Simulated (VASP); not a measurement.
# CsI (Pm-3m) in VASP: further runs

CsI is run at these levels: PBE; tasks: single point, relaxation of cell and atoms.

Program: VASP 6.6.1. These are calculated values, not measurements. Logs are shortened: lines on timing, memory, paths and dates and some standing lists are left out, and cuts for length are marked.

**1. The cell of the first run**

Symmetry: Pm-3m, No. 221, cubic system. Conventional cell: a = 4.655 Å, b = 4.655 Å, c = 4.655 Å, α = 90.00°, β = 90.00°, γ = 90.00°. Cs (site symmetry m-3m) has 8 I at 4.03 Å and 6 Cs at 4.66 Å within 5.3 Å. Within 5.3 Å of I (site symmetry m-3m) lie 8 Cs at 4.03 Å and 6 I at 4.66 Å.

**2. Single point, PBE**

Contents of INCAR:

```
SYSTEM = CsI
ALGO = Normal ; EDIFF = 1E-6
ENCUT = 500 ; GGA = PE
GGA_COMPAT = .FALSE. ; ISIF = 2
ISMEAR = 0 ; LASPH = .TRUE.
LCHARG = .FALSE. ; LREAL = .FALSE.
LWAVE = .FALSE. ; NBANDS = 15
NELM = 120 ; PREC = Accurate
SIGMA = 0.02
```

Contents of KPOINTS:

```
k-points
0
G
  6 6 6
  0 0 0
```

Contents of POSCAR:

```
CsI
1.0
    4.6554345395      0.0000000000      0.0000000000
    0.0000000000      4.6554345395      0.0000000000
    0.0000000000      0.0000000000      4.6554345395
Cs I
1 1
Direct
    0.0000000000      0.0000000000      0.0000000000
    0.5000000000      0.5000000000      0.5000000000
```

Potentials or basis: VASP PAW PBE potentials, release 64 (Cs_sv, I).

Started as:

```bash
> cat potpaw_PBE.64/Cs_sv/POTCAR potpaw_PBE.64/I/POTCAR > POTCAR
> mpirun -np 1 vasp_std > vasp.out
```

OUTCAR:

```text
SYSTEM = CsI
   EDIFF = 1E-6
   ENCUT = 500
   GGA = PE
   ISIF = 2
   ISMEAR = 0
   LASPH = .TRUE.
   LREAL = .FALSE.
   NELM = 120
   PREC = Accurate

 ion  position               nearest neighbor table
   1  0.000  0.000  0.000-
   2  0.500  0.500  0.500-

  LATTYP: Found a simple cubic cell.
 ALAT       =     4.6554345395

  Lattice vectors:

 A1 = (   4.6554345395,   0.0000000000,   0.0000000000)
 A2 = (   0.0000000000,   4.6554345395,   0.0000000000)
 A3 = (   0.0000000000,   0.0000000000,   4.6554345395)

Analysis of symmetry for initial positions (statically):
=====================================================================
 Subroutine PRICEL returns:
 Original cell was already a primitive cell.

 Routine SETGRP: Setting up the symmetry group for a
 simple cubic supercell.

 Subroutine GETGRP returns: Found 48 space group operations
 (whereof 48 operations were pure point group operations)
 out of a pool of 48 trial point group operations.

The static configuration has the point symmetry O_h .

Analysis of symmetry for dynamics (positions and initial velocities):
=====================================================================
 Subroutine PRICEL returns:
 Original cell was already a primitive cell.

 Routine SETGRP: Setting up the symmetry group for a
 simple cubic supercell.

 Subroutine GETGRP returns: Found 48 space group operations
 (whereof 48 operations were pure point group operations)
 out of a pool of 48 trial point group operations.

The dynamic configuration has the point symmetry O_h .

 Subroutine INISYM returns: Found 48 space group operations
 (whereof 48 operations are pure point group operations),
 and found     1 'primitive' translations

----------------------------------------------------------------------------------------

                                     Primitive cell

  volume of cell :     100.8976

  direct lattice vectors                    reciprocal lattice vectors
     4.655434539  0.000000000  0.000000000     0.214802720  0.000000000  0.000000000
     0.000000000  4.655434539  0.000000000     0.000000000  0.214802720  0.000000000
     0.000000000  0.000000000  4.655434539     0.000000000  0.000000000  0.214802720

  length of vectors
     4.655434539  4.655434539  4.655434539     0.214802720  0.214802720  0.214802720

  position of ions in fractional coordinates (direct lattice)
     0.000000000  0.000000000  0.000000000
     0.500000000  0.500000000  0.500000000

  ion indices of the primitive-cell ions
   primitive index   ion index
                 1           1
                 2           2

----------------------------------------------------------------------------------------

 KPOINTS: k-points

Automatic generation of k-mesh.
 Grid dimensions read from file:
 generate k-points for:    6    6    6

 Generating k-lattice:

  Cartesian coordinates                     Fractional coordinates (reciprocal lattice)
     0.035800453  0.000000000  0.000000000     0.166666667  0.000000000  0.000000000
     0.000000000  0.035800453  0.000000000     0.000000000  0.166666667  0.000000000
     0.000000000  0.000000000  0.035800453     0.000000000  0.000000000  0.166666667

  Length of vectors
     0.035800453  0.035800453  0.035800453

  Shift w.r.t. Gamma in fractional coordinates (k-lattice)
     0.000000000  0.000000000  0.000000000

 Subroutine IBZKPT returns following result:
 ===========================================

 Found     20 irreducible k-points:

 Following reciprocal coordinates:
            Coordinates               Weight
  0.000000  0.000000  0.000000      1.000000
  0.166667  0.000000  0.000000      6.000000
  0.333333  0.000000  0.000000      6.000000
  0.500000  0.000000  0.000000      3.000000
  0.166667  0.166667  0.000000     12.000000
  0.333333  0.166667  0.000000     24.000000
[... 12 lines left out ...]
  0.500000  0.500000  0.333333      6.000000
  0.500000  0.500000  0.500000      1.000000
   k-points           NKPTS =     20   k-points in BZ     NKDIM =     20   number of bands    NBANDS=     15
   number of dos      NEDOS =    301   number of ions     NIONS =      2
   total plane-waves  NPLWV =  46656
   dimension x,y,z NGX =    36 NGY =   36 NGZ =   36
   dimension x,y,z NGXF=    72 NGYF=   72 NGZF=   72
   ions per type =               1   1
   NGX,Y,Z   is equivalent  to a cutoff of  12.86, 12.86, 12.86 a.u.
   NGXF,Y,Z  is equivalent  to a cutoff of  25.71, 25.71, 25.71 a.u.
 SYSTEM =  CsI
   PREC   = accura    normal or accurate (medium, high low for compatibility)
   ISTART =      0    job   : 0-new  1-cont  2-samecut
   ICHARG =      2    charge: 1-file 2-atom 10-const
   ISPIN  =      1    spin polarized calculation?
   LNONCOLLINEAR =      F non collinear calculations
   LSORBIT =      F    spin-orbit coupling
   LASPH  =      T    aspherical Exc in radial PAW
   ENCUT  =  500.0 eV  36.75 Ry    6.06 a.u.   8.49  8.49  8.49*2*pi/ulx,y,z
   NELM   =    120;   NELMIN=  2; NELMDL= -5     # of ELM steps
   EDIFF  = 0.1E-05   stopping-criterion for ELM
   LREAL  =      F    real-space projection
   EDIFFG = 0.1E-04   stopping-criterion for IOM
   NSW    =      0    number of steps for IOM
   IBRION =     -1    ionic relax: 0-MD 1-quasi-New 2-CG
   NFREE  =      0    steps in history (QN), initial steepest desc. (CG)
   ISIF   =      2    stress and relaxation
   ISYM   =      2    0-nonsym 1-usesym 2-fastsym
   POTIM  = 0.5000    time-step for ionic-motion
   TEBEG  =    0.0;   TEEND  =   0.0 temperature during run
   PSTRESS=    0.0 pullay stress
   NELECT =      16.0000    total number of electrons
   NUPDOWN=      -1.0000    fix difference up-down
   EMIN   =  10.00;   EMAX   =-10.00  energy-range for DOS
   EFERMI =   0.00;   METHOD = LEGACY
   ISMEAR =     0;   SIGMA  =   0.02  broadening in eV -4-tet -1-fermi 0-gaus
   EFERMI_NEDOS =   21; number of points for ismear=-14 and -15
   IALGO  =     38    algorithm
   IMIX   =      4    mixing-type and parameters
     AMIX     =   0.40;   BMIX     =  1.00
     AMIX_MAG =   1.60;   BMIX_MAG =  1.00
  volume/ion in A,a.u.               =      50.45       340.45
  Fermi-wavevector in a.u.,A,eV,Ry     =   0.886111  1.674506 10.683186  0.785192
  Thomas-Fermi vector in A             =   2.007233
   LORBIT       =      0    0 simple, 1 ext, 2 COOP (PROOUT), +10 PAW based schemes
   GGA     = PE    functional components
   LHFCALC =     F    Hartree Fock is set to
   AEXX    =    0.0000 exact exchange contribution
   IVDW    =     0    specifies the selected vdW correction
   LEPSILON=     F    determine dielectric tensor
   LRPA    =     F    only Hartree local field effects (RPA)
 non-spin polarized calculation
 Gauss-broadening in eV      SIGMA  =   0.02
  energy-cutoff  :      500.00
  volume of cell :      100.90
 maximum number of plane-waves:      2576
 NGX is ok and might be reduce to    36
   NGX = 17   NGY = 17   NGZ = 17

 number of electron      15.9999999 magnetization

 Free energy of the ion-electron system (eV)
  ---------------------------------------------------
  ext. energy  EPLUGINS =         0.00000000
  ---------------------------------------------------
  free energy    TOTEN  =        -5.44252125 eV

  energy without entropy =       -5.44252125  energy(sigma->0) =       -5.44252125

 E-fermi :   0.5837     XC(G=0):  -7.5242

 val. band max:        0.4824638726   @ k =   0.5000   0.5000   0.0000
 cond. band min:       4.1785430132   @ k =   0.0000   0.0000   0.0000
 fundamental gap:      3.6960791406
 Fermi energy:         0.5836573326

 k-point     1 :       0.0000    0.0000    0.0000
  band No.  band energies     occupation
      1     -19.9859      2.00000
      2     -10.0897      2.00000
      3      -6.6935      2.00000
      4      -6.6935      2.00000
      5      -6.6935      2.00000
      6       0.3867      2.00000
      7       0.3867      2.00000
      8       0.3867      2.00000
      9       4.1785      0.00000
     10       4.7427      0.00000
     11       4.7427      0.00000
     12       8.1168      0.00000
     13       8.1168      0.00000
     14       8.1168      0.00000
     15      10.4951      0.00000

 k-point     2 :       0.1667    0.0000    0.0000
  band No.  band energies     occupation
      1     -19.9812      2.00000
      2     -10.0896      2.00000
      3      -6.7300      2.00000
      4      -6.6811      2.00000
      5      -6.6811      2.00000
      6      -0.0359      2.00000
      7       0.3582      2.00000
      8       0.3582      2.00000
      9       4.7338      0.00000
     10       4.9006      0.00000
     11       5.2836      0.00000
     12       8.0399      0.00000
     13       8.0399      0.00000
     14       8.2334      0.00000
     15       9.3965      0.00000

 k-point     3 :       0.3333    0.0000    0.0000
  band No.  band energies     occupation
      1     -19.9718      2.00000
      2     -10.0910      2.00000
      3      -6.7944      2.00000
      4      -6.6561      2.00000
      5      -6.6561      2.00000
      6      -0.6781      2.00000
      7       0.2992      2.00000
      8       0.2992      2.00000
      9       5.3317      0.00000
     10       5.8663      0.00000
     11       6.4467      0.00000
     12       8.0214      0.00000
     13       8.0525      0.00000
     14       8.0525      0.00000
     15       8.5204      0.00000
[... 271 lines left out ...]
 k-point    19 :       0.5000    0.5000    0.3333
  band No.  band energies     occupation
      1     -19.9376      2.00000
      2      -9.8787      2.00000
      3      -6.9297      2.00000
      4      -6.9297      2.00000
      5      -6.8364      2.00000
      6      -0.6029      2.00000
      7      -0.6029      2.00000
      8      -0.4500      2.00000
      9       6.4528      0.00000
     10       7.0396      0.00000
     11       7.0396      0.00000
     12       7.3800      0.00000
     13       8.7208      0.00000
     14       8.7208      0.00000
     15       9.9408      0.00000

 k-point    20 :       0.5000    0.5000    0.5000
  band No.  band energies     occupation
      1     -19.9335      2.00000
      2      -9.8565      2.00000
      3      -6.9074      2.00000
      4      -6.9074      2.00000
      5      -6.9074      2.00000
      6      -0.6903      2.00000
      7      -0.6903      2.00000
      8      -0.6903      2.00000
      9       7.4772      0.00000
     10       7.4772      0.00000
     11       7.4772      0.00000
     12       8.0796      0.00000
     13       8.0796      0.00000
     14       8.0796      0.00000
     15       9.9795      0.00000

------------------------ aborting loop because EDIFF is reached ----------------------------------------

  FORCE on cell =-STRESS in cart. coord.  units (eV):
  Direction    XX          YY          ZZ          XY          YZ          ZX
  --------------------------------------------------------------------------------------
  -------------------------------------------------------------------------------------
  Total        0.0610807      0.0610807      0.0610807     -0.0000000     -0.0000000      0.0000000
  in kB        0.9699153      0.9699153      0.9699153     -0.0000000     -0.0000000      0.0000000
  external PRESSURE =       0.9699153 kB  Pullay stress =       0.0000000 kB

 VOLUME and BASIS-vectors are now :
 -----------------------------------------------------------------------------
  energy-cutoff  :      500.00
  volume of cell :      100.90
      direct lattice vectors                 reciprocal lattice vectors
     4.655434539  0.000000000  0.000000000     0.214802720  0.000000000  0.000000000
     0.000000000  4.655434539  0.000000000     0.000000000  0.214802720  0.000000000
     0.000000000  0.000000000  4.655434539     0.000000000  0.000000000  0.214802720

 POSITION                                       TOTAL-FORCE (eV/Angst)
 -----------------------------------------------------------------------------------
      0.00000      0.00000      0.00000         0.000000      0.000000      0.000000
      2.32772      2.32772      2.32772         0.000000      0.000000      0.000000
 -----------------------------------------------------------------------------------
    total drift:                               -0.000000      0.000000      0.000000

  FREE ENERGIE OF THE ION-ELECTRON SYSTEM (eV)
  ---------------------------------------------------
  free  energy   TOTEN  =        -5.4425212520 eV

  energy  without entropy=       -5.4425212520  energy(sigma->0) =       -5.44252125
```

It took 11 s on 1 thread of Intel Xeon 6975P-C (Granite Rapids), shared host; peak memory 0.21 GiB.

Results:

```yaml
Free_energy: -5.4425 eV
Pressure: 0.1 GPa
Band_gap_on_the_k_mesh: 3.70 eV (least direct gap 3.79 eV)
```

Levels at points of the mesh, in eV from the valence-band top:
```csv
k point,band 6,band 7,band 8,band 9,band 10,band 11
"(0.00, 0.00, 0.00)",-0.10,-0.10,-0.10,3.70,4.26,4.26
"(0.50, 0.00, 0.00)",-1.43,-0.21,-0.21,5.21,6.25,6.47
"(0.50, 0.50, 0.00)",-0.82,-0.82,0.00,4.25,4.89,6.08
"(0.50, 0.50, 0.50)",-1.17,-1.17,-1.17,6.99,6.99,6.99
```

Caveat: spin-orbit coupling is left out, which moves the levels of the heavy elements. A k mesh can miss the band edges.

**3. Relaxation of cell and atoms, PBE**

This run uses another cell than the first one, of 47.00 Å³/atom.

Contents of INCAR:

```
SYSTEM = CsI
ALGO = Normal ; EDIFF = 1E-7
EDIFFG = -0.01 ; ENCUT = 500
GGA = PE ; GGA_COMPAT = .False.
IBRION = 2 ; ISIF = 3
ISMEAR = 0 ; LASPH = .True.
LCHARG = .False. ; LREAL = .False.
LWAVE = .False. ; NELM = 120
NELMIN = 4 ; NSW = 80
PREC = Accurate ; SIGMA = 0.02
```

Contents of KPOINTS:

```
k-points
0
Gamma
  6 6 6
  0 0 0
```

Contents of POSCAR:

```
CsI
1.0
    4.5468257108      0.0000000000      0.0000000000
    0.0000000000      4.5468257108      0.0000000000
    0.0000000000      0.0000000000      4.5468257108
Cs I
1 1
Direct
    0.0000000000      0.0000000000      0.0000000000
    0.5000000000      0.5000000000      0.5000000000
```

Potentials or basis: VASP PAW PBE potentials, release 64 (Cs_sv, I).

Started as:

```bash
> cat potpaw_PBE.64/Cs_sv/POTCAR potpaw_PBE.64/I/POTCAR > POTCAR
> mpirun -np 1 vasp_std > vasp.out
```

Wall time 37 s (1 thread of Intel Xeon 6975P-C (Granite Rapids), shared host); peak memory 0.22 GiB.

Results (log left out):

| Property | Result |
| --- | --- |
| Free energy | -5.4424 eV |
| Relaxed volume | 50.95 Å³/atom |
| Relaxed cell | a = 4.671 Å, b = 4.671 Å, c = 4.671 Å, α = 90.00°, β = 90.00°, γ = 90.00° |
| Space group after relaxing (to 0.1 Å) | Pm-3m (No. 221) |
| Energy gained by relaxing | 11.0 meV/atom |
| Ionic steps | 4 |
| Pressure after relaxing | 0.0 GPa |
| Band gap on the k mesh | 3.67 eV (least direct gap 3.76 eV) |

The path:
```csv
step,energy change (eV),largest force (eV/Å),pressure (GPa),volume (Å³)
1,0.0000,0.0000,0.97,94.00
2,-0.0170,0.0000,0.43,97.94
3,-0.0219,0.0000,-0.07,102.56
4,-0.0220,0.0000,0.00,101.91
```

Final structure:
```yaml
crystal:
  lattice:
    - [4.67092, 0.00000, 0.00000]
    - [0.00000, 4.67092, 0.00000]
    - [0.00000, 0.00000, 4.67092]
  atoms:
    - { symbol: Cs, position: [0.00000, 0.00000, 0.00000] }
    - { symbol: I, position: [0.50000, 0.50000, 0.50000] }
```

Levels at points of the mesh, in eV from the valence-band top:
```csv
k point,band 4,band 5,band 6,band 7,band 8,band 9,band 10,band 11,band 12
"(0.00, 0.00, 0.00)",-7.19,-7.19,-0.10,-0.10,-0.10,3.67,4.27,4.27,7.61
"(0.50, 0.00, 0.00)",-7.14,-7.14,-1.40,-0.21,-0.21,5.21,6.21,6.43,6.85
"(0.50, 0.50, 0.00)",-7.48,-7.11,-0.81,-0.81,0.00,4.25,4.89,6.08,6.08
"(0.50, 0.50, 0.50)",-7.40,-7.40,-1.15,-1.15,-1.15,6.96,6.96,6.96,7.55
```

Caveat: spin-orbit coupling is left out, which moves the levels of the heavy elements. A k mesh can miss the band edges.
